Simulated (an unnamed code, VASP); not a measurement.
**One calculation of TiAl3, two programs**

Contents of POSCAR:

```
TiAl3
1.0
   -1.9111067713      1.9111067713      4.2806687947
    1.9111067713     -1.9111067713      4.2806687947
    1.9111067713      1.9111067713     -4.2806687947
Ti Al
1 3
Direct
    0.0000000000      0.0000000000      0.0000000000
    0.2500000000      0.7500000000      0.5000000000
    0.7500000000      0.2500000000      0.5000000000
    0.5000000000      0.5000000000      0.0000000000
```

INCAR.step1

```
SYSTEM = TiAl3
PREC = Accurate
ENCUT = 600
ISMEAR = -1
SIGMA = 0.05
LREAL = .False.
LASPH = .True.
NELM = 80
GGA = PE
ALGO = Normal
EDIFF = 1E-4
LWAVE = .True.
LCHARG = .False.
```

INCAR.step2

```
SYSTEM = TiAl3
PREC = Accurate
ENCUT = 600
EDIFF = 1E-6
ISMEAR = -1
SIGMA = 0.05
LREAL = .False.
LASPH = .True.
NELM = 80
ALGO = Normal
ISIF = 3
LWAVE = .False.
LCHARG = .False.
METAGGA = R2SCAN
LMIXTAU = .True.
IBRION = 2
NSW = 60
EDIFFG = -0.01
ISTART = 1
```

Contents of KPOINTS:

```
Automatic mesh
0
Gamma
  10 10 10
  0 0 0
```

The input input.yaml:

```yaml
crystal:
  lattice:
    - [-1.9111067713, 1.9111067713, 4.2806687947]
    - [1.9111067713, -1.9111067713, 4.2806687947]
    - [1.9111067713, 1.9111067713, -4.2806687947]
  atoms:
    - { symbol: Ti, position: [0.0, 0.0, 0.0] }
    - { symbol: Al, position: [0.25, 0.75, 0.5] }
    - { symbol: Al, position: [0.75, 0.25, 0.5] }
    - { symbol: Al, position: [0.5, 0.5, 0.0] }
hamiltonian:
  xc: r2scan
  pseudopotentials: { kind: paw }
kpoints:
  mp_grid: { grid: [10, 10, 10] }
scf:
  occupations: { method: fermi_dirac, width: 0.05 }
output:
  forces: true
  stress: true
  eigenvalues: true
  write_density: true
  write_potential: true
  elf: true
  volumetric_format: npy
relax:
  f_tol: 0.01
  max_steps: 40
  cell: { stress_tol: 0.05 }
```

Alike in both runs: task relaxation of cell and atoms; functional r2SCAN; k mesh 10 × 10 × 10; occupations fermi-dirac, width 0.05 eV; no spin polarisation.

```csv
,VASP,unnamed code
version,VASP 6.6.1,unnamed code
potentials or method,"VASP PAW PBE potentials, release 64 (Ti_sv, Al)",unnamed-code PAW
plane-wave cutoff (eV),600,500
valence electrons in the cell,21,21
```

The unnamed code gave:

```
gap on the k mesh at the Fermi level, each at its own relaxed structure (eV)  : none
relaxed volume (Å³/atom)                                                      : 15.65
relaxed length of the cell vector where the two differ most in proportion (Å) : 5.061
```

Question: Which values does VASP return?

Answer: gap on the k mesh at the Fermi level, each at its own relaxed structure (eV): none; relaxed volume (Å³/atom): 15.64; relaxed length of the cell vector where the two differ most in proportion (Å): 5.061.

VASP's potentials were made for PBE, not for r2SCAN. A gap of «none» marks a metal or a gap that the smearing closes.

Noted on the unnamed code's run: the plane-wave basis is chosen anew once the cell has moved, so the energies of steps on either side of that aren't comparable.

Cost of the runs:

|  | VASP | unnamed code |
| --- | --- | --- |
| wall time | not given | 62 s |
| run on | 1 core | 2 threads |
| processor | Intel Xeon 8259CL | AMD EPYC 7571 |
| launch command | `mpirun -np 1 vasp_std > vasp.out` | `dft run input.yaml --threads 2 --pin off --max-ram 5632MiB --backend cpu --events-out ev --progress --plain --runs-dir out` |

Each run was timed once on a host shared with other jobs, which can slow it. The unnamed code's time covers its whole relaxation, of 4 steps. The unnamed code was a development build.
